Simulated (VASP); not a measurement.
# CaGa15N15 (a cell with a defect) in VASP: single point with PBE

Aim: the single point of CaGa15N15 (a cell with a defect) with PBE.

All numbers are computed with VASP 6.6.1; they aren't measurements. Logs are shortened: lines on timing, memory, paths and dates and some standing lists are left out, and cuts for length are marked.

### Step 1. The cell of the first run

The cell holds a defect, 31 atoms: a = 6.437 Å, b = 6.437 Å, c = 10.487 Å, α = 90.00°, β = 90.00°, γ = 120.00°.

### Step 2. Single point, PBE

The input, INCAR:

```
SYSTEM = CaGa15N15
PREC     = Accurate       ! precision mode
ENCUT    = 520            ! plane-wave cutoff, eV
EDIFF    = 1E-6           ! SCF threshold, eV
ISMEAR   = -1             ! smearing method
SIGMA    = 0.01           ! smearing width, eV
LREAL    = Auto         
LASPH    = .TRUE.         ! aspherical terms in the spheres
NELM     = 120            ! most SCF steps
ALGO     = Normal         ! electronic algorithm
ISIF     = 2              ! what is computed and relaxed
LWAVE    = .FALSE.        ! write WAVECAR
LCHARG   = .FALSE.        ! write CHGCAR
GGA      = PE             ! functional
NELECT   = 278.0        
NBANDS   = 161            ! bands
GGA_COMPAT= .FALSE.
```

The input, KPOINTS:

```
Automatic mesh
0
Gamma
  2 2 2
  0.5 0.5 0.5
```

The input, POSCAR:

```
CaGa15N15
1.0
    6.4372426918      0.0000000000      0.0000000000
   -3.2186213459      5.5748157015      0.0000000000
    0.0000000000      0.0000000000     10.4870679887
Ga N Ca
15 15 1
Direct
    0.3359601624      0.1641822857      0.1976937708
    0.1155360143      0.3505154045      0.5149297676
    0.3438120815      0.1677296621      0.7555206222
    0.1656163605      0.3383696431      0.9949974006
    0.3416836317      0.6665646549      0.2485574175
    0.1347341586      0.7772389842      0.5149070762
    0.3464825188      0.6679056342      0.7524060806
    0.1661691289      0.8259433101      0.9939270145
    0.8392451391      0.1620537836      0.2473310266
    0.8297845173      0.1634011789      0.7534209170
    0.6774348355      0.3400188749      0.9958517295
    0.8432342677      0.6772368112      0.2467795314
    0.6768685747      0.8421030848      0.5052130850
    0.8321449261      0.6602440258      0.7528248259
    0.6696077377      0.8348978453      1.0004381041
    0.1703235599      0.3363297774      0.1878639180
    0.3360841070      0.1675436127      0.9456691007
    0.1704666942      0.3298649366      0.6911025216
    0.3410980246      0.6638466904      0.4401725650
    0.1711894263      0.8264904844      0.1869171788
    0.3390488558      0.6681044256      0.9377774345
    0.1734370882      0.8335057601      0.6932055050
    0.8312637209      0.1578805270      0.4328448825
    0.6764234210      0.3385614601      0.1935410478
    0.8350874041      0.1662764486      0.9406996392
    0.6705428824      0.3320815753      0.6929409070
    0.8548574034      0.6991735937      0.4328452536
    0.6697138519      0.8331587658      0.1877251053
    0.8359617588      0.6698632685      0.9402007503
    0.6742780004      0.8336443366      0.6901198581
    0.5886447732      0.3109891068      0.4796792738
```

Potentials or basis: VASP PAW PBE potentials, release 64 (Ga_d, N, Ca_sv).

The run is started by

```sh
cat potpaw_PBE.64/Ga_d/POTCAR potpaw_PBE.64/N/POTCAR potpaw_PBE.64/Ca_sv/POTCAR > POTCAR
mpirun -np 1 vasp_std > vasp.out
```

OUTCAR:

```text
SYSTEM = CaGa15N15
   PREC = Accurate
   ENCUT = 520
   EDIFF = 1E-6
   ISMEAR = -1
   LREAL = Auto
   LASPH = .TRUE.
   NELM = 120
   ISIF = 2
   GGA = PE
   NELECT = 278.0

 ion  position               nearest neighbor table
   1  0.336  0.164  0.198-  16 1.89  20 1.89  24 1.90  11 2.85   8 2.85   4 2.86
   2  0.116  0.351  0.515-  23 1.83  18 1.90  19 1.97   6 2.69
   3  0.344  0.168  0.756-  26 1.94  22 1.97  18 1.99  17 1.99
   4  0.166  0.338  0.995-  25 1.93  21 1.93  17 1.97  16 2.02   1 2.86
   5  0.342  0.667  0.249-  28 1.94  16 1.95  20 1.95  19 2.01
   6  0.135  0.777  0.515-  27 1.83  22 1.90  19 1.97   2 2.69
   7  0.346  0.668  0.752-  30 1.94  21 1.94  22 1.99  18 1.99
   8  0.166  0.826  0.994-  29 1.93  21 1.94  17 1.97  20 2.02   1 2.85
   9  0.839  0.162  0.247-  28 1.94  23 1.95  16 1.95  24 1.97
  10  0.830  0.163  0.753-  26 1.94  30 1.96  25 1.96  18 2.01
  11  0.677  0.340  0.996-  29 1.93  25 1.94  17 1.97  24 2.07   1 2.85
  12  0.843  0.677  0.247-  20 1.94  28 1.94  27 1.96  24 1.97
  13  0.677  0.842  0.505-  23 1.92  30 1.94  27 1.95  19 1.99
  14  0.832  0.660  0.753-  26 1.93  30 1.96  29 1.97  22 2.00
  15  0.670  0.835  0.000-  25 1.95  29 1.95  21 1.96  28 1.96
  16  0.170  0.336  0.188-   1 1.89   5 1.95   9 1.95   4 2.02
  17  0.336  0.168  0.946-   8 1.97   4 1.97  11 1.97   3 1.99
[... 11 lines left out ...]
  29  0.836  0.670  0.940-   8 1.93  11 1.93  15 1.95  14 1.97
  30  0.674  0.834  0.690-  13 1.94   7 1.94  10 1.96  14 1.96
  31  0.589  0.311  0.480-  27 2.27  23 2.28  26 2.29

  LATTYP: Found a hexagonal cell.
 ALAT       =     6.4372426918
 C/A-ratio  =     1.6291242215

  Lattice vectors:

 A1 = (   6.4372426918,   0.0000000000,   0.0000000000)
 A2 = (  -3.2186213459,   5.5748157015,   0.0000000000)
 A3 = (   0.0000000000,   0.0000000000,  10.4870679887)

Analysis of symmetry for initial positions (statically):
=====================================================================
 Subroutine PRICEL returns:
 Original cell was already a primitive cell.

 Routine SETGRP: Setting up the symmetry group for a
 hexagonal supercell.

 Subroutine GETGRP returns: Found  1 space group operations
 (whereof  1 operations were pure point group operations)
 out of a pool of 24 trial point group operations.

The static configuration has the point symmetry C_1 .

Analysis of symmetry for dynamics (positions and initial velocities):
=====================================================================
 Subroutine PRICEL returns:
 Original cell was already a primitive cell.

 Routine SETGRP: Setting up the symmetry group for a
 hexagonal supercell.

 Subroutine GETGRP returns: Found  1 space group operations
 (whereof  1 operations were pure point group operations)
 out of a pool of 24 trial point group operations.

The dynamic configuration has the point symmetry C_1 .

 Subroutine INISYM returns: Found  1 space group operations
 (whereof  1 operations are pure point group operations),
 and found     1 'primitive' translations

----------------------------------------------------------------------------------------

                                     Primitive cell

  volume of cell :     376.3436

  direct lattice vectors                    reciprocal lattice vectors
     6.437242692  0.000000000  0.000000000     0.155346015  0.089689064  0.000000000
    -3.218621346  5.574815702  0.000000000     0.000000000  0.179378127  0.000000000
     0.000000000  0.000000000 10.487067989     0.000000000  0.000000000  0.095355537

  length of vectors
     6.437242692  6.437242692 10.487067989     0.179378127  0.179378127  0.095355537

  position of ions in fractional coordinates (direct lattice)
     0.335960162  0.164182286  0.197693771
     0.115536014  0.350515405  0.514929768
     0.343812081  0.167729662  0.755520622
     0.165616361  0.338369643  0.994997401
     0.341683632  0.666564655  0.248557418
     0.134734159  0.777238984  0.514907076
[... 23 lines left out ...]
     0.674278000  0.833644337  0.690119858
     0.588644773  0.310989107  0.479679274

  ion indices of the primitive-cell ions
   primitive index   ion index
                 1           1
                 2           2
                 3           3
                 4           4
                 5           5
                 6           6
[... 23 lines left out ...]
                30          30
                31          31

----------------------------------------------------------------------------------------

 KPOINTS: Automatic mesh

Automatic generation of k-mesh.
 Grid dimensions read from file:
 generate k-points for:    2    2    2

 Generating k-lattice:

  Cartesian coordinates                     Fractional coordinates (reciprocal lattice)
     0.077673008  0.044844532  0.000000000     0.500000000 -0.000000000  0.000000000
     0.000000000  0.089689064  0.000000000     0.000000000  0.500000000  0.000000000
     0.000000000  0.000000000  0.047677769     0.000000000  0.000000000  0.500000000

  Length of vectors
     0.089689064  0.089689064  0.047677769

  Shift w.r.t. Gamma in fractional coordinates (k-lattice)
     0.500000000  0.500000000  0.500000000

 Subroutine IBZKPT returns following result:
 ===========================================

 Found     12 irreducible k-points:

 Following reciprocal coordinates:
            Coordinates               Weight
  0.250000  0.250000  0.250000      2.000000
 -0.250000  0.500000  0.250000      2.000000
  0.500000  0.250000  0.250000      2.000000
 -0.250000 -0.250000  0.250000      2.000000
  0.250000  0.500000  0.250000      2.000000
  0.500000 -0.250000  0.250000      2.000000
 -0.250000  0.250000  0.250000      2.000000
 -0.250000  0.000000  0.250000      2.000000
  0.000000 -0.250000  0.250000      2.000000
  0.250000 -0.250000  0.250000      2.000000
  0.250000 -0.000000  0.250000      2.000000
  0.000000  0.250000  0.250000      2.000000
   k-points           NKPTS =     12   k-points in BZ     NKDIM =     12   number of bands    NBANDS=    161
   number of dos      NEDOS =    301   number of ions     NIONS =     31
   total plane-waves  NPLWV = 184320
   dimension x,y,z NGX =    48 NGY =   48 NGZ =   80
   dimension x,y,z NGXF=    96 NGYF=   96 NGZF=  160
   ions per type =              15  15   1
   NGX,Y,Z   is equivalent  to a cutoff of  12.40, 12.40, 12.68 a.u.
   NGXF,Y,Z  is equivalent  to a cutoff of  24.79, 24.79, 25.36 a.u.
 SYSTEM =  CaGa15N15
   PREC   = accura    normal or accurate (medium, high low for compatibility)
   ISTART =      0    job   : 0-new  1-cont  2-samecut
   ICHARG =      2    charge: 1-file 2-atom 10-const
   ISPIN  =      1    spin polarized calculation?
   LNONCOLLINEAR =      F non collinear calculations
   LSORBIT =      F    spin-orbit coupling
   LASPH  =      T    aspherical Exc in radial PAW
   ENCUT  =  520.0 eV  38.22 Ry    6.18 a.u.  11.97 11.97 19.50*2*pi/ulx,y,z
   NELM   =    120;   NELMIN=  2; NELMDL= -5     # of ELM steps
   EDIFF  = 0.1E-05   stopping-criterion for ELM
   LREAL  =      T    real-space projection
   EDIFFG = 0.1E-04   stopping-criterion for IOM
   NSW    =      0    number of steps for IOM
   IBRION =     -1    ionic relax: 0-MD 1-quasi-New 2-CG
   NFREE  =      0    steps in history (QN), initial steepest desc. (CG)
   ISIF   =      2    stress and relaxation
   ISYM   =      2    0-nonsym 1-usesym 2-fastsym
   POTIM  = 0.5000    time-step for ionic-motion
   TEBEG  =    0.0;   TEEND  =   0.0 temperature during run
   PSTRESS=    0.0 pullay stress
   NELECT =     278.0000    total number of electrons
   NUPDOWN=      -1.0000    fix difference up-down
   EMIN   =  10.00;   EMAX   =-10.00  energy-range for DOS
   EFERMI =   0.00;   METHOD = LEGACY
   ISMEAR =    -1;   SIGMA  =   0.01  broadening in eV -4-tet -1-fermi 0-gaus
   EFERMI_NEDOS =   21; number of points for ismear=-14 and -15
   IALGO  =     38    algorithm
   IMIX   =      4    mixing-type and parameters
     AMIX     =   0.40;   BMIX     =  1.00
     AMIX_MAG =   1.60;   BMIX_MAG =  1.00
  volume/ion in A,a.u.               =      12.14        81.93
  Fermi-wavevector in a.u.,A,eV,Ry     =   1.479886  2.796579 29.797611  2.190063
  Thomas-Fermi vector in A             =   2.593988
   LORBIT       =      0    0 simple, 1 ext, 2 COOP (PROOUT), +10 PAW based schemes
   GGA     = PE    functional components
   LHFCALC =     F    Hartree Fock is set to
   AEXX    =    0.0000 exact exchange contribution
   IVDW    =     0    specifies the selected vdW correction
   LEPSILON=     F    determine dielectric tensor
   LRPA    =     F    only Hartree local field effects (RPA)
 non-spin polarized calculation
  energy-cutoff  :      520.00
  volume of cell :      376.34
 maximum number of plane-waves:     10144
   NGX = 23   NGY = 23   NGZ = 39

 number of electron     278.0000000 magnetization

 Free energy of the ion-electron system (eV)
  ---------------------------------------------------
  ext. energy  EPLUGINS =         0.00000000
  ---------------------------------------------------
  free energy    TOTEN  =      -194.62435070 eV

  energy without entropy =     -194.62435070  energy(sigma->0) =     -194.62435070

 E-fermi :   4.9856     XC(G=0): -11.2790

 val. band max:        4.6982386653   @ k =   0.2500  -0.0000   0.2500
 cond. band min:       5.9490848230   @ k =   0.2500  -0.0000   0.2500
 fundamental gap:      1.2508461577
 Fermi energy:         4.9855712405

 k-point     1 :       0.2500    0.2500    0.2500
  band No.  band energies     occupation
      1     -34.1407      2.00000
      2     -15.3891      2.00000
      3     -15.3256      2.00000
      4     -15.2454      2.00000
      5     -10.6271      2.00000
      6     -10.4713      2.00000
[... 143 lines left out ...]
    150      10.4897      0.00000
    151      10.6376      0.00000

 k-point     2 :      -0.2500    0.5000    0.2500
  band No.  band energies     occupation
      1     -34.1407      2.00000
      2     -15.3871      2.00000
      3     -15.3281      2.00000
      4     -15.2454      2.00000
      5     -10.6321      2.00000
      6     -10.4772      2.00000
[... 1683 lines left out ...]
    150       9.9837      0.00000
    151      10.1642      0.00000
 [bands above 151 left out]

------------------------ aborting loop because EDIFF is reached ----------------------------------------

  FORCE on cell =-STRESS in cart. coord.  units (eV):
  Direction    XX          YY          ZZ          XY          YZ          ZX
  --------------------------------------------------------------------------------------
  -------------------------------------------------------------------------------------
  Total       -9.4022466     -6.3828077     -9.7346755     -1.2508091     -0.4164024      0.0277799
  in kB      -40.0274331    -27.1730172    -41.4426559     -5.3249695     -1.7727166      0.1182653
  external PRESSURE =     -36.2143687 kB  Pullay stress =       0.0000000 kB

 VOLUME and BASIS-vectors are now :
 -----------------------------------------------------------------------------
  energy-cutoff  :      520.00
  volume of cell :      376.34
      direct lattice vectors                 reciprocal lattice vectors
     6.437242692  0.000000000  0.000000000     0.155346015  0.089689064  0.000000000
    -3.218621346  5.574815702  0.000000000     0.000000000  0.179378127  0.000000000
     0.000000000  0.000000000 10.487067989     0.000000000  0.000000000  0.095355537

 POSITION                                       TOTAL-FORCE (eV/Angst)
 -----------------------------------------------------------------------------------
      1.63422      0.91529      2.07323         0.005931      0.013771      0.009653
     -0.38444      1.95406      5.40010        -0.021522     -0.030890     -0.019333
      1.67334      0.93506      7.92320        -0.008092      0.090276      0.044478
     -0.02297      1.88635     10.43461         0.058287     -0.043692      0.056905
      0.05408      3.71598      2.60664        -0.060810      0.025758      0.063372
     -1.63432      4.33296      5.39987        -0.080847     -0.137629      0.002543
[... 23 lines left out ...]
      1.65731      4.64741      7.23733        -0.009426     -0.025842      0.008540
      2.78829      1.73371      5.03043         0.126470     -0.043760      0.052658
 -----------------------------------------------------------------------------------
    total drift:                                0.002824     -0.004585     -0.004539

  FREE ENERGIE OF THE ION-ELECTRON SYSTEM (eV)
  ---------------------------------------------------
  free  energy   TOTEN  =      -194.6243506950 eV

  energy  without entropy=     -194.6243506950  energy(sigma->0) =     -194.62435070
```

It took 46 min on 1 thread of Intel Xeon 8259CL, shared host; peak memory 0.73 GiB.

What came out:

```
Free energy   : -194.6244 eV
Largest force : 0.228 eV/Å
```

Forces on the atoms (eV/Å):
```
Ga   0.006  0.014  0.010
Ga  -0.022 -0.031 -0.019
Ga  -0.008  0.090  0.044
Ga   0.058 -0.044  0.057
Ga  -0.061  0.026  0.063
Ga  -0.081 -0.138  0.003
Ga  -0.021  0.022  0.053
Ga   0.069  0.020  0.091
Ga  -0.042  0.045  0.132
Ga  -0.090  0.037  0.054
Ga   0.037 -0.074  0.047
Ga  -0.040  0.036  0.158
Ga   0.151 -0.046 -0.011
Ga  -0.118 -0.028  0.012
Ga   0.042 -0.003  0.069
N   -0.021 -0.006 -0.073
N   -0.020 -0.020 -0.009
N    0.042  0.049 -0.071
N   -0.164 -0.082 -0.017
N    0.091  0.122 -0.163
N   -0.025 -0.039 -0.082
N    0.068  0.010 -0.147
N    0.182  0.128 -0.053
N   -0.101 -0.114 -0.063
N    0.035  0.027 -0.032
N   -0.048  0.009  0.142
N   -0.065  0.072 -0.107
N   -0.016 -0.008 -0.074
N    0.046 -0.007 -0.074
N   -0.009 -0.026  0.009
Ca   0.126 -0.044  0.053
```

Levels at points of the mesh, in eV from the Fermi level:
```csv
k point,band 136,band 137,band 138,band 139,band 140,band 141,band 142,band 143
"(0.25, 0.25, 0.25)",-0.92,-0.87,-0.66,-0.46,1.44,3.19,3.35,3.55
```

Caveat: the k points lie up to 0.56 Å⁻¹ apart; the cell carries a net charge on a neutralising background, which shifts energy and pressure; the cell is charged against a uniform background, so pressure and absolute levels hang on convention.
